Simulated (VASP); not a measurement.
A run of VASP 6.6.1 is set up as follows.

The input POSCAR:

```
WSe2
1.0
    3.3179375931      0.0000000000      0.0000000000
   -1.6589687966      2.8734182438      0.0000000000
    0.0000000000      0.0000000000     16.6581424200
W Se
1 2
Direct
   -0.0179394873     -0.0358789746      0.0000000000
    0.3542143868      0.7084287736      0.0997865200
    0.3542143868      0.7084287736      0.9002134800
```

INCAR.step1

```
SYSTEM = WSe2
  PREC = Accurate
  ENCUT = 520
  ISMEAR = 0
  SIGMA = 0.05
  LREAL = .FALSE.
  LASPH = .TRUE.
  NELM = 60
  NBANDS = 20
  GGA = PE
  ALGO = Normal
  EDIFF = 1E-4
  LWAVE = .TRUE.
  LCHARG = .FALSE.
```

Contents of INCAR.step2:

```
SYSTEM = WSe2
  PREC = Accurate
  ENCUT = 520
  EDIFF = 1E-6
  ISMEAR = 0
  SIGMA = 0.05
  LREAL = .FALSE.
  LASPH = .TRUE.
  NELM = 60
  ALGO = Normal
  ISIF = 2
  LWAVE = .FALSE.
  LCHARG = .FALSE.
  METAGGA = R2SCAN
  LMIXTAU = .TRUE.
  NBANDS = 20
  ISTART = 1
```

KPOINTS

```
Automatic mesh
0
G
  12 12 2
  0 0 0
```

Potentials or basis: VASP PAW PBE potentials, release 64 (W_sv, Se).

The run is started by

```bash
$ cat potpaw_PBE.64/W_sv/POTCAR potpaw_PBE.64/Se/POTCAR > POTCAR
$ cp INCAR.step1 INCAR
$ mpirun -np 1 vasp_std > vasp.out
$ cp INCAR.step2 INCAR
$ mpirun -np 1 vasp_std > vasp.out
```

Problem. Predict the band gap on the k mesh.

Solution. 1.58 eV.

Problem. What does it give for the largest force?

Solution. 3.842 eV/Å.

Forces on the atoms (eV/Å):
```
W    0.000  3.842  0.000
Se   0.000 -1.921  0.498
Se   0.000 -1.921 -0.498
```

Caveat: the cell differs from its parent crystal (atoms displaced along a vibrational mode); there is no dipole correction, which matters where the two faces differ; the PAW data sets were made with another functional, which shifts forces and pressure a little; spin-orbit coupling is left out, which moves the levels of the heavy elements.

Timing: the r2SCAN single point behind this (3 atoms in its input) took 11 min of wall time on one MPI rank of Intel Xeon 6975P-C (Granite Rapids). The host was shared with other jobs.
